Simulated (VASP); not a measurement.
# ZnCd3SO (P4/mmm) in VASP: single point with PBE

Aim: the single point of ZnCd3SO with PBE.

Everything below comes from runs of VASP 6.6.1. Logs are shortened: lines on timing, memory, paths and dates and some standing lists are left out, and cuts for length are marked.

## 1. The cell of the first run

The structure is tetragonal, space group P4/mmm (No. 123). Conventional cell: a = 3.600 Å, b = 3.600 Å, c = 10.208 Å, α = 90.00°, β = 90.00°, γ = 90.00°. Within 3.4 Å of Zn (site symmetry 4/mmm) lie 6 Cd at 2.55 to 2.65 Å. Cd (site symmetry 4mm) has 1 S at 2.46 Å and 1 Zn at 2.65 Å within 3.2 Å. Cd (site symmetry 4/mmm) has 4 Zn at 2.55 Å within 3.4 Å. S (site symmetry 4/mmm) has 2 Cd at 2.46 Å and 4 O at 2.55 Å within 3.2 Å. O (site symmetry 4/mmm) has 4 S at 2.55 Å within 3.4 Å.

The cell was generated, and may not be a known phase.

## 2. Single point, PBE, collinear spin, ferromagnetic start

INCAR

```
SYSTEM = ZnCd3SO
PREC     = Accurate       ! precision mode
ENCUT    = 520            ! plane-wave cutoff, eV
EDIFF    = 1E-6           ! SCF threshold, eV
ISMEAR   = 0              ! smearing method
SIGMA    = 0.1            ! smearing width, eV
LREAL    = .False.        ! projectors in reciprocal space
LASPH    = .True.         ! aspherical terms in the spheres
NELM     = 150            ! most SCF steps
ALGO     = Normal         ! electronic algorithm
ISIF     = 2              ! what is computed and relaxed
LWAVE    = .False.        ! write WAVECAR
LCHARG   = .False.        ! write CHGCAR
ISPIN    = 2              ! spin polarisation
MAGMOM   = 0 0 0 0 0 0.39 ! initial moments
LORBIT   = 11             ! projections on sites
GGA      = PE             ! functional
NBANDS   = 43             ! bands
```

KPOINTS

```
Automatic mesh
0
Gamma
  6 6 2
  0 0 0
```

POSCAR

```
ZnCd3SO
1.0
    3.5997296302      0.0000000000      0.0000000000
    0.0000000000      3.5997296302      0.0000000000
    0.0000000000      0.0000000000     10.2082136372
Zn Cd S O
1 3 1 1
Direct
    0.5000000000      0.5000000000      0.0000000000
    0.5000000000      0.5000000000      0.2593525273
    0.5000000000      0.5000000000      0.7406474727
    0.0000000000      0.0000000000      0.0000000000
    0.5000000000      0.5000000000      0.5000000000
    0.0000000000      0.0000000000      0.5000000000
```

Potentials or basis: VASP PAW PBE potentials, release 64 (Zn, Cd, S, O).

Run with:

```sh
> cat potpaw_PBE.64/Zn/POTCAR potpaw_PBE.64/Cd/POTCAR potpaw_PBE.64/S/POTCAR potpaw_PBE.64/O/POTCAR > POTCAR
> mpirun -np 1 vasp_std > vasp.out
```

OUTCAR:

```text
SYSTEM = ZnCd3SO
   PREC = Accurate
   ENCUT = 520
   EDIFF = 1E-6
   ISMEAR = 0
   LREAL = .False.
   LASPH = .True.
   NELM = 150
   ISIF = 2
   ISPIN = 2
   LORBIT = 11
   GGA = PE

 ion  position               nearest neighbor table
   1  0.500  0.500  0.000-   4 2.55   4 2.55   4 2.55   4 2.55   2 2.65   3 2.65
   2  0.500  0.500  0.259-   5 2.46   1 2.65   4 3.67   4 3.67   4 3.67   4 3.67
   3  0.500  0.500  0.741-   5 2.46   1 2.65   4 3.67   4 3.67   4 3.67   4 3.67
   4  0.000  0.000  0.000-   1 2.55   1 2.55   1 2.55   1 2.55   2 3.67   3 3.67   3 3.67   2 3.67
                             3 3.67   2 3.67   2 3.67   3 3.67
   5  0.500  0.500  0.500-   2 2.46   3 2.46
   6  0.000  0.000  0.500-

  LATTYP: Found a simple tetragonal cell.
 ALAT       =     3.5997296302
 C/A-ratio  =     2.8358278776

  Lattice vectors:

 A1 = (   3.5997296302,   0.0000000000,   0.0000000000)
 A2 = (   0.0000000000,   3.5997296302,   0.0000000000)
 A3 = (   0.0000000000,   0.0000000000,  10.2082136372)

Analysis of symmetry for initial positions (statically):
=====================================================================
 Subroutine PRICEL returns:
 Original cell was already a primitive cell.

 Routine SETGRP: Setting up the symmetry group for a
 simple tetragonal supercell.

 Subroutine GETGRP returns: Found 16 space group operations
 (whereof 16 operations were pure point group operations)
 out of a pool of 16 trial point group operations.

The static configuration has the point symmetry D_4h.

Analysis of symmetry for dynamics (positions and initial velocities):
=====================================================================
 Subroutine PRICEL returns:
 Original cell was already a primitive cell.

 Routine SETGRP: Setting up the symmetry group for a
 simple tetragonal supercell.

 Subroutine GETGRP returns: Found 16 space group operations
 (whereof 16 operations were pure point group operations)
 out of a pool of 16 trial point group operations.

The dynamic configuration has the point symmetry D_4h.

Analysis of structural, dynamic, and magnetic symmetry:
=====================================================================
 Subroutine PRICEL returns:
 Original cell was already a primitive cell.

 Routine SETGRP: Setting up the symmetry group for a
 simple tetragonal supercell.

 Subroutine GETGRP returns: Found 16 space group operations
 (whereof 16 operations were pure point group operations)
[... 137 lines left out ...]
 Gauss-broadening in eV      SIGMA  =   0.10
  energy-cutoff  :      520.00
  volume of cell :      132.28
 maximum number of plane-waves:      3584
 NGX is ok and might be reduce to    28

 number of electron      59.9999973 magnetization       0.0002187

 Free energy of the ion-electron system (eV)
  ---------------------------------------------------
  ext. energy  EPLUGINS =         0.00000000
  ---------------------------------------------------
  free energy    TOTEN  =        -9.83859277 eV

  energy without entropy =       -9.82580076  energy(sigma->0) =       -9.83219677

 E-fermi :   1.7591     XC(G=0):  -9.7264

 val. band max:        1.7258569034   @ k =   0.3333   0.0000   0.5000
 cond. band min:       1.7624317479   @ k =   0.5000   0.0000   0.0000
 fundamental gap:      0.0365748444
 Fermi energy:         1.7591363140

 spin component 1

 k-point     1 :       0.0000    0.0000    0.0000
  band No.  band energies     occupation
      1     -15.0531      1.00000
      2     -10.5416      1.00000
      3      -8.2194      1.00000
      4      -8.2111      1.00000
      5      -8.1605      1.00000
      6      -7.4393      1.00000
[... 889 lines left out ...]
     41       9.2818      0.00000
     42      10.1845      0.00000
 Fermi energy:         1.7591363140

 spin component 2

 k-point     1 :       0.0000    0.0000    0.0000
  band No.  band energies     occupation
      1     -15.0531      1.00000
      2     -10.5415      1.00000
      3      -8.2194      1.00000
      4      -8.2112      1.00000
      5      -8.1605      1.00000
      6      -7.4393      1.00000
[... 889 lines left out ...]
     41       9.2820      0.00000
     42      10.1847      0.00000
 [bands above 42 left out]

------------------------ aborting loop because EDIFF is reached ----------------------------------------

  FORCE on cell =-STRESS in cart. coord.  units (eV):
  Direction    XX          YY          ZZ          XY          YZ          ZX
  --------------------------------------------------------------------------------------
  -------------------------------------------------------------------------------------
  Total        0.1871021      0.1871021      0.6183670      0.0000000      0.0000000      0.0000000
  in kB        2.2662079      2.2662079      7.4897506      0.0000000      0.0000000      0.0000000
  external PRESSURE =       4.0073888 kB  Pullay stress =       0.0000000 kB

 VOLUME and BASIS-vectors are now :
 -----------------------------------------------------------------------------
  energy-cutoff  :      520.00
  volume of cell :      132.28
      direct lattice vectors                 reciprocal lattice vectors
     3.599729630  0.000000000  0.000000000     0.277798641  0.000000000  0.000000000
     0.000000000  3.599729630  0.000000000     0.000000000  0.277798641  0.000000000
     0.000000000  0.000000000 10.208213637     0.000000000  0.000000000  0.097960332

 POSITION                                       TOTAL-FORCE (eV/Angst)
 -----------------------------------------------------------------------------------
      1.79986      1.79986      0.00000        -0.000000     -0.000000      0.000000
      1.79986      1.79986      2.64753        -0.000000      0.000000     -0.051533
      1.79986      1.79986      7.56069         0.000000      0.000000      0.051533
      0.00000      0.00000      0.00000        -0.000000     -0.000000      0.000000
      1.79986      1.79986      5.10411        -0.000000     -0.000000      0.000000
      0.00000      0.00000      5.10411        -0.000000     -0.000000      0.000000
 -----------------------------------------------------------------------------------
    total drift:                                0.000000      0.000000     -0.000000

  FREE ENERGIE OF THE ION-ELECTRON SYSTEM (eV)
  ---------------------------------------------------
  free  energy   TOTEN  =        -9.8385927726 eV

  energy  without entropy=       -9.8258007649  energy(sigma->0) =       -9.83219677

 total charge

# of ion       s       p       d       tot
------------------------------------------
    1        0.664   0.492   9.719  10.874
    2        0.575   0.192   9.511  10.279
    3        0.575   0.192   9.511  10.279
    4        0.617   0.299   9.491  10.407
    5        1.402   2.105   0.000   3.506
    6        1.623   3.057   0.000   4.680
--------------------------------------------------
tot          5.456   6.336  38.232  50.025

 magnetization (x)

# of ion       s       p       d       tot
------------------------------------------
    1        0.000  -0.000   0.000  -0.000
    2        0.000   0.000  -0.000   0.000
    3        0.000   0.000  -0.000   0.000
    4       -0.000   0.000   0.000   0.000
    5        0.000   0.000   0.000   0.000
    6       -0.000  -0.000   0.000  -0.000
--------------------------------------------------
tot          0.000   0.000  -0.000   0.000
```

stdout:

```text
POSCAR found type information on POSCAR ZnCdS O
 POSCAR found :  4 types and       6 ions
 scaLAPACK will be used
 LDA part: xc-table for (Slater+PW92), standard interpolation
 POSCAR, INCAR and KPOINTS ok, starting setup
 FFT: planning ... GRIDC
 FFT: planning ... GRID_SOFT
 FFT: planning ... GRID
 WAVECAR not read
 entering main loop
```

It took 8.1 min on 1 thread of AMD EPYC 7R43 (Zen 3), shared host; peak memory 0.35 GiB.

What came out:

```
Free energy                                           : -9.8386 eV
Pressure                                              : 0.4 GPa
Largest force                                         : 0.052 eV/Å
Band gap on the k mesh                                : zero (filled and empty bands overlap)
Net moment                                            : 0.00 μB per cell
Valence electrons inside the program's atomic spheres : Zn 10.87; Cd 10.28, 10.41 (each value once); S 3.51; O 4.68
```

Forces in eV/Å, atoms in the order of the input:
```
Zn   0.000  0.000  0.000
Cd   0.000  0.000 -0.052
Cd   0.000  0.000  0.052
Cd   0.000  0.000  0.000
S    0.000  0.000  0.000
O    0.000  0.000  0.000
```

Stress tensor (GPa, compression positive):
```
0.23 0.00 0.00
0.00 0.23 0.00
0.00 0.00 0.75
```

The gap in the log of VASP goes by the Fermi energy; the results here count the filled bands.